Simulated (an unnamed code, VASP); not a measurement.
## SbP: VASP beside the unnamed code

```
Sb P
1.0
     3.57201    0.00000    0.00000
     0.00000    3.57201    0.00000
     0.00000    0.00000    3.24871
Sb P
1 1
Direct
  0.50000 0.50000 0.50000
  0.00000 0.00000 0.00000
```

Alike in both runs: functional r2SCAN; k mesh 6 × 6 × 6; occupations gaussian, width 0.1 eV; no spin polarisation.

The unnamed code relaxed the structure, and its values are those at the end. VASP's run is a single point on that final structure, the one shown.

```csv
,VASP,unnamed code
version,VASP 6.6.1,unnamed code
potentials or method,"VASP PAW PBE potentials, release 64 (Sb, P)","scalar-relativistic, plane waves, PAW"
plane-wave cutoff (eV),520,500
valence electrons in the cell,10,20
```

|  | VASP | unnamed code | unnamed code less VASP |
| --- | --- | --- | --- |
| gap on the k mesh at the Fermi level (eV) | none | none | - |
| pressure (GPa) | -0.5 | -0.3 | +0.21 |

VASP's potentials were made for PBE, not for r2SCAN. A gap of «none» marks a metal or a gap that the smearing closes. With one functional, cell and mesh, what is left measures potentials, basis and numerics. VASP's potentials hold 10 valence electrons a cell and the unnamed code's 20, so a difference there can come from the potentials and not from the codes.

Spin-orbit coupling is off throughout.

Run times:

- unnamed code: 7.4 s of wall time on 1 thread of an AMD EPYC 9B45 (Zen 5), started by `dft run input.yaml --threads 1 --pin off --max-ram 2560MiB --backend cpu --events-out ev --progress --plain --runs-dir out`.

Each time is that of a single run on a shared host, so it is rough. The unnamed code's time covers its whole relaxation, of 5 steps. The unnamed code was a development build.
